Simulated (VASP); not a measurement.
# MgI2 in VASP: settings compared, part 2 of 2

VASP 6.6.1. The steps go on from the part before.

## Step 3: Single point, r2SCAN (epitaxial xy strain +5.0%)

The input, POSCAR:

```
MgI2
1.0
    4.3650737127      0.0000000000      0.0000000000
   -2.1825368563      3.7802647246      0.0000000000
    0.0000000000      0.0000000000      6.6616191115
Mg I
1 2
Direct
    0.0000000000      0.0000000000      0.0000000000
    0.3333333333      0.6666666667      0.2395358614
    0.6666666667      0.3333333333      0.7604641386
```

The input, INCAR.step1:

```
SYSTEM = MgI2
PREC = Accurate ; ENCUT = 520
ISMEAR = 0 ; SIGMA = 0.01
LREAL = .FALSE. ; LASPH = .TRUE.
NELM = 60 ; NBANDS = 15
GGA = PE ; ALGO = Normal
EDIFF = 1E-4 ; LWAVE = .TRUE.
LCHARG = .FALSE.
```

The input, INCAR.step2:

```
SYSTEM = MgI2
PREC = Accurate ; ENCUT = 520
EDIFF = 1E-7 ; ISMEAR = 0
SIGMA = 0.01 ; LREAL = .FALSE.
LASPH = .TRUE. ; NELM = 60
ALGO = Normal ; ISIF = 2
LWAVE = .FALSE. ; LCHARG = .TRUE.
METAGGA = R2SCAN ; LMIXTAU = .TRUE.
LELF = .TRUE. ; LVHAR = .TRUE.
NBANDS = 15 ; ISTART = 1
```

The input, KPOINTS:

```
regular mesh
0
G
  12 12 4
  0 0 0
```

Potentials or basis: VASP PAW PBE potentials, release 64 (Mg, I).

Started as:

```bash
> cat potpaw_PBE.64/Mg/POTCAR potpaw_PBE.64/I/POTCAR > POTCAR
> cp INCAR.step1 INCAR
> mpirun -np 1 vasp_std > vasp.out
> cp INCAR.step2 INCAR
> mpirun -np 1 vasp_std > vasp.out
```

Run time: 11 min. Hardware: 1 thread of Oxide Virtual Turin-like, shared host; peak memory 0.27 GiB.

Results (log left out):

* Free energy: -56.8603 eV
* Pressure: -1.2 GPa
* Largest force: 0.040 eV/Å
* Band gap on the k mesh: 3.70 eV

Forces on the atoms (eV/Å):
```
Mg   0.000  0.000  0.000
I    0.000  0.000 -0.040
I    0.000  0.000  0.040
```

Stress tensor (GPa, compression positive):
```
-2.04  0.00  0.00
 0.00 -2.04  0.00
 0.00  0.00  0.53
```

Levels at points of the mesh, in eV from the valence-band top:
```
           k point  band 4  band 5  band 6  band 7  band 8  band 9  band 10  band 11  band 12  band 13
(0.00, 0.00, 0.00)   -1.03   -1.03   -0.58   -0.58    0.00    3.70     4.77     6.59     6.59     8.28
(0.50, 0.00, 0.00)   -2.79   -1.91   -1.85   -1.01   -0.77    3.74     5.65     6.01     7.10     8.90
(0.00, 0.00, 0.50)   -1.40   -0.91   -0.91   -0.70   -0.70    4.52     4.91     6.35     6.35     7.83
(0.50, 0.00, 0.50)   -3.24   -1.66   -1.13   -1.05   -0.88    3.76     5.56     6.41     6.68     7.99
```

Caveat: the cell differs from its parent crystal (epitaxial xy strain +5.0%); the PAW data sets were made with another functional, which shifts forces and pressure a little; spin-orbit coupling is left out, which moves the levels of the heavy elements. A k mesh can miss the band edges.

## Step 4: Single point, PBE (uniaxial x strain -2.5%)

The input, INCAR:

```
SYSTEM = MgI2
PREC = Accurate
ENCUT = 520
EDIFF = 1E-6
ISMEAR = -1
SIGMA = 0.02
LREAL = .FALSE.
LASPH = .TRUE.
NELM = 100
ALGO = Normal
ISIF = 2
LWAVE = .FALSE.
LCHARG = .TRUE.
GGA = PE
LELF = .TRUE.
LVHAR = .TRUE.
NBANDS = 15
```

The input, KPOINTS:

```
Automatic mesh
0
G
  12 12 4
  0 0 0
```

The input, POSCAR:

```
MgI2
1.0
    4.0532827332      0.0000000000      0.0000000000
   -2.0266413666      3.6002521186      0.0000000000
    0.0000000000      0.0000000000      6.8733252339
Mg I
1 2
Direct
    0.0000000000      0.0000000000      0.0000000000
    0.3330935451      0.6661870903      0.2448366846
    0.6669064549      0.3338129097      0.7551633154
```

Potentials or basis: VASP PAW PBE potentials, release 64 (Mg, I).

Started as:

```bash
> cat potpaw_PBE.64/Mg/POTCAR potpaw_PBE.64/I/POTCAR > POTCAR
> mpirun -np 1 vasp_std > vasp.out
```

OUTCAR:

```text
SYSTEM = MgI2
   PREC = Accurate
   ENCUT = 520
   EDIFF = 1E-6
   ISMEAR = -1
   LREAL = .FALSE.
   LASPH = .TRUE.
   NELM = 100
   ISIF = 2
   GGA = PE

 ion  position               nearest neighbor table
   1  0.000  0.000  0.000-   2 2.90   3 2.90   3 2.90   2 2.90   3 2.93   2 2.93
   2  0.333  0.666  0.245-   1 2.90   1 2.90   1 2.93
   3  0.667  0.334  0.755-   1 2.90   1 2.90   1 2.93

  LATTYP: Found a base centered orthorhombic cell.
 ALAT       =     4.0532827332
 B/A-ratio  =     1.7764623667
 C/A-ratio  =     1.6957428549

  Lattice vectors:
[... 622 lines left out ...]

  FORCE on cell =-STRESS in cart. coord.  units (eV):
  Direction    XX          YY          ZZ          XY          YZ          ZX
  --------------------------------------------------------------------------------------
  -------------------------------------------------------------------------------------
  Total        1.4552033      0.8658961      0.9087734      0.0000000     -0.0368044      0.0000000
  in kB       23.2448920     13.8315123     14.5164192      0.0000000     -0.5879003      0.0000000
  external PRESSURE =      17.1976078 kB  Pullay stress =       0.0000000 kB

 VOLUME and BASIS-vectors are now :
 -----------------------------------------------------------------------------
  energy-cutoff  :      520.00
  volume of cell :      100.30
      direct lattice vectors                 reciprocal lattice vectors
     4.053282733  0.000000000  0.000000000     0.246713606  0.138879163  0.000000000
    -2.026641367  3.600252119  0.000000000     0.000000000  0.277758326  0.000000000
     0.000000000  0.000000000  6.873325234     0.000000000  0.000000000  0.145489987

 POSITION                                       TOTAL-FORCE (eV/Angst)
 -----------------------------------------------------------------------------------
      0.00000      0.00000      0.00000         0.000000      0.000000      0.000000
     -0.00000      2.39844      1.68284        -0.000000     -0.005779      0.005679
      2.02664      1.20181      5.19048         0.000000      0.005779     -0.005679
 -----------------------------------------------------------------------------------
    total drift:                                0.000000     -0.000000     -0.000000

  FREE ENERGIE OF THE ION-ELECTRON SYSTEM (eV)
  ---------------------------------------------------
  free  energy   TOTEN  =        -7.6729442002 eV

  energy  without entropy=       -7.6729442002  energy(sigma->0) =       -7.67294420
```

It took 3.5 min on 1 thread of Oxide Virtual Turin-like, shared host; peak memory 0.36 GiB.

Results:

| Quantity | Value |
| --- | --- |
| Free energy | -7.6729 eV |
| Pressure | 1.7 GPa |
| Largest force | 0.008 eV/Å |
| Band gap on the k mesh | 3.46 eV (least direct gap 3.75 eV) |

Forces on the atoms (eV/Å):
```
Mg   0.000  0.000  0.000
I    0.000 -0.006  0.006
I    0.000  0.006 -0.006
```

Levels at points of the mesh, in eV from the valence-band top:
```csv
k point,band 6,band 7,band 8,band 9,band 10,band 11
"(0.00, 0.00, 0.00)",-0.13,-0.06,0.00,3.75,4.80,6.64
"(0.50, 0.00, 0.00)",-1.46,-1.01,-0.53,3.58,5.22,5.38
"(0.00, 0.50, 0.00)",-1.28,-1.01,-0.39,3.73,5.39,5.42
"(0.00, 0.00, 0.50)",-0.27,-0.22,-0.11,4.75,4.89,6.46
"(0.50, 0.00, 0.50)",-1.20,-0.90,-0.79,3.48,5.09,5.56
"(0.00, 0.50, 0.50)",-1.10,-0.89,-0.63,3.57,5.16,5.53
```

Caveat: the cell differs from its parent crystal (uniaxial x strain -2.5%); spin-orbit coupling is left out, which moves the levels of the heavy elements; this functional lacks dispersion, which binds layers or chains, so the pressure and a relaxed spacing across them are unreliable.

## Step 5: Overview

```csv
level,cell,smearing,gap on the mesh (eV),pressure (GPa),largest force (eV/Å)
r2SCAN,"a = 4.157, b = 4.157, c = 6.873 Å, angles 90.0, 90.0, 120.0°, 3 atoms, atomic positions A",gaussian 0.01 eV,4.10,0.5,0.04
r2SCAN,"a = 4.365, b = 4.365, c = 6.662 Å, angles 90.0, 90.0, 120.0°, 3 atoms, atomic positions B",gaussian 0.01 eV,3.70,-1.2,0.04
PBE,"a = 4.053, b = 4.131, c = 6.873 Å, angles 90.0, 90.0, 119.4°, 3 atoms, atomic positions C",fermi-dirac 0.02 eV,3.46,1.7,0.01
```

Alike in all rows: task single point; potentials or basis VASP PAW PBE potentials, release 64 (Mg, I); no spin polarisation; k mesh 12 × 12 × 4; cutoff (eV) 520.

Caveats: spin-orbit coupling is left out, which moves the levels of the heavy elements; the PAW data sets were made with another functional, which shifts forces and pressure a little (at least some runs); this functional lacks dispersion, which binds layers or chains, so the pressure and a relaxed spacing across them are unreliable (at least some runs).

Absolute energies hang on the potentials; compare differences alone.
